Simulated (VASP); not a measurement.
## CuI: single point with PBE

The system is CuI.

```
CELL_PARAMETERS angstrom
0.00000 3.01204 3.01204
3.01204 0.00000 3.01204
3.01204 3.01204 0.00000
ATOMIC_POSITIONS crystal
Cu 0.25000 0.25000 0.25000
I 0.00000 0.00000 0.00000
```

```yaml
Program: VASP 6.6.1
Task: single point
Functional: PBE
Potentials_or_basis: VASP PAW PBE potentials, release 64 (Cu, I)
Cutoff: 520 eV
k_mesh: 6 × 6 × 6
Occupations: gaussian, width 0.01 eV
Spin: no spin polarisation
```

```
Pressure               : 1.2 GPa
Band gap on the k mesh : 1.19 eV
```

Levels at points of the mesh, in eV from the valence-band top:
```tsv
k point	band 5	band 6	band 7	band 8	band 9	band 10	band 11	band 12	band 13	band 14
(0.00, 0.00, 0.00)	-1.93	-1.93	0.00	0.00	0.00	1.19	4.85	4.85	4.85	8.21
(0.50, 0.00, 0.00)	-1.90	-1.90	-1.86	-0.74	-0.74	2.17	5.39	5.39	7.44	9.20
(0.50, 0.50, 0.00)	-1.96	-1.87	-1.84	-1.56	-1.56	2.68	2.90	9.32	9.86	9.86
```

Run time: 17 s on 1 thread of Intel(R) Xeon(R) Platinum 8259CL CPU @ 2.50GHz (Skylake/Cascade Lake), on a shared host, peak memory 0.18 GiB.

Caveat: spin-orbit coupling is left out, which moves the levels of the heavy elements. As with any semilocal functional, this PBE gap is likely too small.
